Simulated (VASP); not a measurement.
# ZrAl19 in VASP: single point with PBE+D3(BJ)

Aim: the single point of ZrAl19 with PBE+D3(BJ).

Program: VASP 6.6.1. These are calculated values, not measurements. Logs are shortened: lines on timing, memory, paths and dates and some standing lists are left out, and cuts for length are marked.

## 1. The cell of the first run

The cell holds a slab with vacuum, 20 atoms: a = 5.715 Å, b = 5.715 Å, c = 21.332 Å, α = 90.00°, β = 90.00°, γ = 120.00°.

## 2. Single point, PBE+D3(BJ)

The input, INCAR:

```
PREC = Accurate
ENCUT = 400
EDIFF = 1E-6
ISMEAR = 1
SIGMA = 0.1
LREAL = F
LASPH = T
NELM = 120
ALGO = Normal
ISIF = 2
LWAVE = F
LCHARG = F
LDIPOL = T
IDIPOL = 3
DIPOL = 0.5 0.5 0.500
GGA = PE
IVDW = 12
NBANDS = 50
GGA_COMPAT = F
NELMDL = -8
```

The input, KPOINTS:

```
Automatic mesh
0
Gamma
  9 9 1
```

The input, POSCAR:

```
ZrAl19
1.0
    5.7145624455      0.0000000290      0.0000000000
   -2.8572812479      4.9489562348      0.0000000000
    0.0000000000      0.0000000000     21.3318491085
Al Zr
19 1
Direct
    0.0000000000      0.0000000000      0.2750227193
   -0.0032602983      0.4983698509      0.2750471092
    0.5016301491      1.0032602983      0.2750471092
    0.5016301491      0.4983698509      0.2750471092
    0.3333277651      0.1666638825      0.3859427317
    0.3333333333      0.6666666667      0.3859828191
    0.8333361175      0.1666638825      0.3859427317
    0.8333361175      0.6666722349      0.3859427317
    0.6666666571      0.8333333286      0.4999994402
    0.1666666714      0.3333333429      0.4999994402
    0.1666666714      0.8333333286      0.4999994402
    0.0000075609      0.5000037804      0.6140541895
    0.0000000000      0.0000000000      0.6140148491
    0.4999962196      0.5000037804      0.6140541895
    0.4999962196     -0.0000075609      0.6140541895
    0.3333333333      0.6666666667      0.7249740829
    0.3365911228      0.1682955614      0.7249494186
    0.8317044386      0.6634088772      0.7249494186
    0.8317044386      0.1682955614      0.7249494186
    0.6666666667      0.3333333333      0.5000080138
```

Potentials or basis: VASP PAW PBE potentials, release 64 (Al, Zr_sv).

On the command line:

```sh
$ cat potpaw_PBE.64/Al/POTCAR potpaw_PBE.64/Zr_sv/POTCAR > POTCAR
$ mpirun -np 1 vasp_std > vasp.out
```

OUTCAR:

```text
PREC = Accurate
   ENCUT = 400
   EDIFF = 1E-6
   ISMEAR = 1
   LREAL = F
   LASPH = T
   NELM = 120
   ISIF = 2
   GGA = PE
   IVDW = 12
   NELMDL = -8
 IVDW          = 12

 ion  position               nearest neighbor table
   1  0.000  0.000  0.275-   3 2.86   2 2.86   4 2.86   4 2.86   3 2.86   2 2.86   7 2.88   5 2.88
                             8 2.88
   2  0.997  0.498  0.275-   3 2.83   4 2.83   1 2.86   1 2.86   8 2.88   7 2.88   3 2.89   4 2.89
                             6 2.89
   3  0.502  0.003  0.275-   2 2.83   4 2.83   1 2.86   1 2.86   5 2.88   7 2.88   2 2.89   4 2.89
                             6 2.89
   4  0.502  0.498  0.275-   2 2.83   3 2.83   1 2.86   1 2.86   8 2.88   5 2.88   2 2.89   3 2.89
                             6 2.89
   5  0.333  0.167  0.386-   8 2.86   7 2.86   6 2.86   6 2.86   8 2.86   7 2.86   3 2.88   4 2.88
                             1 2.88  11 2.94  10 2.94  20 2.94
   6  0.333  0.667  0.386-   8 2.86   5 2.86   7 2.86   7 2.86   8 2.86   5 2.86   2 2.89   3 2.89
                             4 2.89   9 2.94  10 2.94  11 2.94
   7  0.833  0.167  0.386-   5 2.86   8 2.86   6 2.86   6 2.86   5 2.86   8 2.86   3 2.88   2 2.88
                             1 2.88  10 2.94   9 2.94  20 2.94
   8  0.833  0.667  0.386-   5 2.86   7 2.86   6 2.86   6 2.86   5 2.86   7 2.86   2 2.88   4 2.88
                             1 2.88  11 2.94   9 2.94  20 2.94
   9  0.667  0.833  0.500-  10 2.86  11 2.86  20 2.86  20 2.86  10 2.86  11 2.86  13 2.94   6 2.94
[... 9 lines left out ...]
  14  0.500  0.500  0.614-  12 2.86  15 2.86  13 2.86  13 2.86  12 2.86  15 2.86  18 2.88  17 2.88
                            16 2.88  20 2.94  10 2.94   9 2.94
  15  0.500  1.000  0.614-  12 2.86  14 2.86  13 2.86  13 2.86  12 2.86  14 2.86  19 2.88  17 2.88
                            16 2.88  20 2.94   9 2.94  11 2.94
  16  0.333  0.667  0.725-  18 2.86  17 2.86  19 2.86  19 2.86  18 2.86  17 2.86  12 2.88  15 2.88
                            14 2.88
  17  0.337  0.168  0.725-  18 2.83  19 2.83  16 2.86  16 2.86  14 2.88  15 2.88  18 2.89  19 2.89
                            13 2.89
  18  0.832  0.663  0.725-  17 2.83  19 2.83  16 2.86  16 2.86  14 2.88  12 2.88  17 2.89  19 2.89
                            13 2.89
  19  0.832  0.168  0.725-  17 2.83  18 2.83  16 2.86  16 2.86  15 2.88  12 2.88  17 2.89  18 2.89
                            13 2.89
  20  0.667  0.333  0.500-  10 2.86   9 2.86  11 2.86  11 2.86  10 2.86   9 2.86  12 2.94  15 2.94
                            14 2.94   5 2.94   8 2.94   7 2.94

  LATTYP: Found a hexagonal cell.
 ALAT       =     5.7145624455
 C/A-ratio  =     3.7328928176

  Lattice vectors:

 A1 = (   5.7145624455,   0.0000000290,   0.0000000000)
 A2 = (  -2.8572812479,   4.9489562348,   0.0000000000)
 A3 = (   0.0000000000,   0.0000000000,  21.3318491085)

Analysis of symmetry for initial positions (statically):
=====================================================================
 Subroutine PRICEL returns:
 Original cell was already a primitive cell.

 Routine SETGRP: Setting up the symmetry group for a
 hexagonal supercell.

 Subroutine GETGRP returns: Found  6 space group operations
 (whereof  6 operations were pure point group operations)
 out of a pool of 24 trial point group operations.

The static configuration has the point symmetry C_3v.

Analysis of symmetry for dynamics (positions and initial velocities):
=====================================================================
 Subroutine PRICEL returns:
 Original cell was already a primitive cell.

 Routine SETGRP: Setting up the symmetry group for a
 hexagonal supercell.

 Subroutine GETGRP returns: Found  6 space group operations
 (whereof  6 operations were pure point group operations)
 out of a pool of 24 trial point group operations.

The dynamic configuration has the point symmetry C_3v.

 Subroutine INISYM returns: Found  6 space group operations
 (whereof  6 operations are pure point group operations),
 and found     1 'primitive' translations

----------------------------------------------------------------------------------------

                                     Primitive cell

  volume of cell :     603.2886

  direct lattice vectors                    reciprocal lattice vectors
     5.714562446  0.000000029  0.000000000     0.174991525  0.101031405  0.000000000
    -2.857281248  4.948956235  0.000000000    -0.000000001  0.202062809  0.000000000
     0.000000000  0.000000000 21.331849108     0.000000000  0.000000000  0.046878261

  length of vectors
     5.714562446  5.714562446 21.331849108     0.202062809  0.202062809  0.046878261

[... 68 lines left out ...]

 Found     12 irreducible k-points:

 Following reciprocal coordinates:
            Coordinates               Weight
  0.000000  0.000000  0.000000      1.000000
  0.111111  0.000000  0.000000      6.000000
  0.222222  0.000000  0.000000      6.000000
  0.333333  0.000000  0.000000      6.000000
  0.444444  0.000000  0.000000      6.000000
  0.111111  0.111111  0.000000      6.000000
  0.222222  0.111111  0.000000     12.000000
  0.333333  0.111111  0.000000     12.000000
  0.444444  0.111111  0.000000      6.000000
  0.222222  0.222222  0.000000      6.000000
  0.333333  0.222222  0.000000     12.000000
  0.333333  0.333333  0.000000      2.000000
   k-points           NKPTS =     12   k-points in BZ     NKDIM =     12   number of bands    NBANDS=     50
   number of dos      NEDOS =    301   number of ions     NIONS =     20
   total plane-waves  NPLWV = 224000
   dimension x,y,z NGX =    40 NGY =   40 NGZ =  140
   dimension x,y,z NGXF=    80 NGYF=   80 NGZF=  280
   ions per type =              19   1
   NGX,Y,Z   is equivalent  to a cutoff of  11.64, 11.64, 10.91 a.u.
   NGXF,Y,Z  is equivalent  to a cutoff of  23.27, 23.27, 21.82 a.u.
 SYSTEM =  unknown system
   PREC   = accura    normal or accurate (medium, high low for compatibility)
   ISTART =      0    job   : 0-new  1-cont  2-samecut
   ICHARG =      2    charge: 1-file 2-atom 10-const
   ISPIN  =      1    spin polarized calculation?
   LNONCOLLINEAR =      F non collinear calculations
   LSORBIT =      F    spin-orbit coupling
   LASPH  =      T    aspherical Exc in radial PAW
   ENCUT  =  400.0 eV  29.40 Ry    5.42 a.u.   9.32  9.32 34.79*2*pi/ulx,y,z
   NELM   =    120;   NELMIN=  2; NELMDL= -8     # of ELM steps
   EDIFF  = 0.1E-05   stopping-criterion for ELM
   LREAL  =      F    real-space projection
   EDIFFG = 0.1E-04   stopping-criterion for IOM
   NSW    =      0    number of steps for IOM
   IBRION =     -1    ionic relax: 0-MD 1-quasi-New 2-CG
   NFREE  =      0    steps in history (QN), initial steepest desc. (CG)
   ISIF   =      2    stress and relaxation
   ISYM   =      2    0-nonsym 1-usesym 2-fastsym
   POTIM  = 0.5000    time-step for ionic-motion
   TEBEG  =    0.0;   TEEND  =   0.0 temperature during run
   PSTRESS=    0.0 pullay stress
   NELECT =      69.0000    total number of electrons
   NUPDOWN=      -1.0000    fix difference up-down
   EMIN   =  10.00;   EMAX   =-10.00  energy-range for DOS
   EFERMI =   0.00;   METHOD = LEGACY
   ISMEAR =     1;   SIGMA  =   0.10  broadening in eV -4-tet -1-fermi 0-gaus
   EFERMI_NEDOS =   21; number of points for ismear=-14 and -15
   IALGO  =     38    algorithm
   IMIX   =      4    mixing-type and parameters
     AMIX     =   0.40;   BMIX     =  1.00
     AMIX_MAG =   1.60;   BMIX_MAG =  1.00
  volume/ion in A,a.u.               =      30.16       203.56
  Fermi-wavevector in a.u.,A,eV,Ry     =   0.794663  1.501695  8.591927  0.631489
  Thomas-Fermi vector in A             =   1.900839
   LORBIT       =      0    0 simple, 1 ext, 2 COOP (PROOUT), +10 PAW based schemes
   GGA     = PE    functional components
   LHFCALC =     F    Hartree Fock is set to
   AEXX    =    0.0000 exact exchange contribution
   IVDW    =    12    specifies the selected vdW correction
   LEPSILON=     F    determine dielectric tensor
   LRPA    =     F    only Hartree local field effects (RPA)
 non-spin polarized calculation
 Methfessel and Paxton  Order N= 1 SIGMA  =   0.10
  energy-cutoff  :      400.00
  volume of cell :      603.29
 maximum number of plane-waves:     11025
 NGX is ok and might be reduce to    40

 dipolmoment           0.000000      0.000000     -0.000004 electrons x Angstroem

 number of electron      69.0000000 magnetization

 dipolmoment           0.000000      0.000000      0.000028 electrons x Angstroem

 Free energy of the ion-electron system (eV)
  ---------------------------------------------------
  ext. energy  EPLUGINS =         0.00000000
  ---------------------------------------------------
  free energy    TOTEN  =       -78.27354760 eV

  energy without entropy =      -78.26743953  energy(sigma->0) =      -78.27151158

 E-fermi :   2.7690     XC(G=0):  -6.5766

 val. band max:        2.7661107924   @ k =   0.2222   0.2222   0.0000
 cond. band min:       2.7766180598   @ k =   0.4444   0.0000   0.0000
 fundamental gap:      0.0105072674
 Fermi energy:         2.7689923686

 k-point     1 :       0.0000    0.0000    0.0000
  band No.  band energies     occupation
      1     -45.6322      2.00000
      2     -23.7828      2.00000
      3     -23.7828      2.00000
      4     -23.7666      2.00000
      5      -7.6919      2.00000
      6      -7.2856      2.00000
[... 577 lines left out ...]
     45       5.2869      0.00000
     46       5.6170      0.00000
 [bands above 46 left out]

------------------------ aborting loop because EDIFF is reached ----------------------------------------

 vacuum level on the upper side and lower side of the slab       (xc-potential included)        -0.327        -0.329

 Edisp (eV)   -5.59904

 E8    (eV) :    -2.6005

  FORCE on cell =-STRESS in cart. coord.  units (eV):
  Direction    XX          YY          ZZ          XY          YZ          ZX
  --------------------------------------------------------------------------------------
  -------------------------------------------------------------------------------------
  Total     -11.52183   -11.52183    -4.45562     0.00000     0.00000     0.00000
  in kB     -30.59897   -30.59897   -11.83296     0.00000     0.00000     0.00000
  external pressure =      -24.34 kB  Pullay stress =        0.00 kB

 VOLUME and BASIS-vectors are now :
 -----------------------------------------------------------------------------
  energy-cutoff  :      400.00
  volume of cell :      603.29
      direct lattice vectors                 reciprocal lattice vectors
     5.714562446  0.000000029  0.000000000     0.174991525  0.101031405  0.000000000
    -2.857281248  4.948956235  0.000000000    -0.000000001  0.202062809  0.000000000
     0.000000000  0.000000000 21.331849108     0.000000000  0.000000000  0.046878261

 POSITION                                       TOTAL-FORCE (eV/Angst)
 -----------------------------------------------------------------------------------
      0.00000      0.00000      5.86674        -0.000000     -0.000000      0.091881
      4.27195      2.46641      5.86726         0.001029      0.000594      0.089385
      2.85728      0.01614      5.86726         0.000000     -0.001188      0.089385
      1.44261      2.46641      5.86726        -0.001029      0.000594      0.089385
      1.42862      0.82481      8.23287        -0.003975     -0.002295      0.041069
     -0.00000      3.29930      8.23373        -0.000000     -0.000000      0.039182
[... 12 lines left out ...]
      4.27196      0.83289     15.46451         0.000919     -0.000530     -0.089249
      2.85728      1.64965     10.66610        -0.000000     -0.000000     -0.002437
 -----------------------------------------------------------------------------------
    total drift:                               -0.000001      0.000000     -0.000002

  FREE ENERGIE OF THE ION-ELECTRON SYSTEM (eV)
  ---------------------------------------------------
  free  energy   TOTEN  =       -83.8725882957 eV

  energy  without entropy=      -83.8664802254  energy(sigma->0) =      -83.87055227

 vacuum level on the upper side and lower side of the slab         6.465         6.463
```

It took 9.5 min on 1 thread of Intel Xeon (Emerald Rapids), shared host; peak memory 0.62 GiB.

What came out:

* Free energy: -83.8726 eV
* Largest force: 0.092 eV/Å
* Band gap on the k mesh: zero (an odd number of electrons rules out a gap without spin polarisation)
* Dispersion energy per atom: -0.280 eV

Forces in eV/Å, atoms in the order of the input:
```
Al   0.000  0.000  0.092
Al   0.001  0.001  0.089
Al   0.000 -0.001  0.089
Al  -0.001  0.001  0.089
Al  -0.004 -0.002  0.041
Al   0.000  0.000  0.039
Al   0.004 -0.002  0.041
Al   0.000  0.005  0.041
Al   0.000  0.000  0.000
Al   0.000  0.000  0.000
Al   0.000  0.000  0.000
Al   0.004  0.002 -0.040
Al   0.000  0.000 -0.039
Al  -0.004  0.002 -0.040
Al   0.000 -0.005 -0.040
Al   0.000  0.000 -0.092
Al  -0.001 -0.001 -0.089
Al   0.000  0.001 -0.089
Al   0.001 -0.001 -0.089
Zr   0.000  0.000 -0.002
```

Levels at points of the mesh, in eV from the Fermi level:
```
           k point  band 30  band 31  band 32  band 33  band 34  band 35  band 36  band 37  band 38  band 39
(0.00, 0.00, 0.00)    -2.00    -1.78    -1.78    -1.43    -1.39    -1.24    -0.34    -0.34     0.10     0.42
```
